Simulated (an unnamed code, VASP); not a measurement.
# CrCd3S4: VASP beside the unnamed code

Contents of INCAR:

```
PREC = Accurate ; ENCUT = 400
EDIFF = 1E-6 ; ISMEAR = 0
SIGMA = 0.01 ; LREAL = F
LASPH = T ; NELM = 200
ALGO = Normal ; ISIF = 2
LWAVE = F ; LCHARG = T
ISPIN = 2 ; MAGMOM = 3 0 0 0 0 0 0 0
LORBIT = 11 ; LMAXMIX = 4
GGA = PE ; LELF = T
LVHAR = T ; NBANDS = 50
GGA_COMPAT = F
```

File KPOINTS:

```
regular mesh
0
Gamma
  3 3 3
```

Contents of POSCAR:

```
CrCd3S4
1.0
    5.8100000000      0.0000000000      0.0000000000
    0.0000000000      5.8100000000      0.0000000000
    0.0000000000      0.0000000000      5.8100000000
Cr S Cd
1 4 3
Direct
    0.9980368900      0.0065286900      0.0097648700
    0.2633747200      0.2478537400      0.2598569200
    0.2518729900      0.7390465200      0.7580656900
    0.7547382300      0.2595006400      0.7563521900
    0.7369558100      0.7482439800      0.2541840900
    0.0000249800      0.5074379500      0.4961157200
    0.4953755400      0.9921892200      0.5102339400
    0.5001506400      0.4928554600      0.9930396900
```

Input for the unnamed code:

```yaml
crystal:
  lattice:
    - [5.81, 0.0, 0.0]
    - [0.0, 5.81, 0.0]
    - [0.0, 0.0, 5.81]
  atoms:
    - { symbol: Cr, position: [0.99803689, 0.00652869, 0.00976487], spin: 3.0 }
    - { symbol: S, position: [0.26337472, 0.24785374, 0.25985692] }
    - { symbol: Cd, position: [2.498e-05, 0.50743795, 0.49611572] }
    - { symbol: S, position: [0.25187299, 0.73904652, 0.75806569] }
    - { symbol: Cd, position: [0.49537554, 0.99218922, 0.51023394] }
    - { symbol: S, position: [0.75473823, 0.25950064, 0.75635219] }
    - { symbol: Cd, position: [0.50015064, 0.49285546, 0.99303969] }
    - { symbol: S, position: [0.73695581, 0.74824398, 0.25418409] }
magnetization:
  spin_polarized: true
hamiltonian:
  xc: pbe
  pseudopotentials: { kind: paw }
basis:
  ecutwfc: 420
kpoints:
  mp_grid: { grid: [3, 3, 3] }
scf:
  occupations: { method: gaussian, width: 0.01 }
  lower_state_search: "off"
output:
  forces: true
  stress: true
  write_density: true
  write_potential: true
  elf: true
  volumetric_format: npy
```

Alike in both runs: task single point; functional PBE; k mesh 3 × 3 × 3; occupations gaussian, width 0.01 eV; collinear spin.

```csv
,VASP,unnamed code
version,VASP 6.6.1,unnamed code
potentials or method,"VASP PAW PBE potentials, release 64 (Cr_pv, S, Cd)","PAW, plane waves, scalar-relativistic"
plane-wave cutoff (eV),400,420
valence electrons in the cell,72,98
```

|  | VASP | unnamed code | unnamed code less VASP |
| --- | --- | --- | --- |
| pressure (GPa) | 1.2 | 1.3 | +0.10 |
| rms of the force components (eV/Å) | 0.548 | 0.535 | -0.0136 |
| net moment per atom (μB) | 0.50 | 0.50 | 0.000 |
| size of the moment on the site where the two differ most (μB) | 3.66 | 3.47 | -0.187 |

Site moments also hang on the region over which each program counts them. With one functional, cell and mesh, what is left measures potentials, basis and numerics. VASP's potentials hold 72 valence electrons a cell and the unnamed code's 98, so a difference there can come from the potentials and not from the codes.

The k mesh is coarse, so the values compare programs but aren't converged.

How long it took:

|  | VASP | unnamed code |
| --- | --- | --- |
| wall time | not given | 13 s |
| run on | 1 core | 4 threads |
| processor | Intel Xeon Platinum 8259CL (Skylake/Cascade Lake) | Arm Neoverse V2 |
| launch command | `mpirun -np 1 vasp_std > vasp.out` | `dft run input.yaml --threads 4 --pin off --max-ram 9216MiB --backend cpu --events-out ev --progress --plain --runs-dir out` |

Each time is that of a single run on a shared host, so it is rough. A run may also have computed things that aren't shown. The unnamed code was a development build.
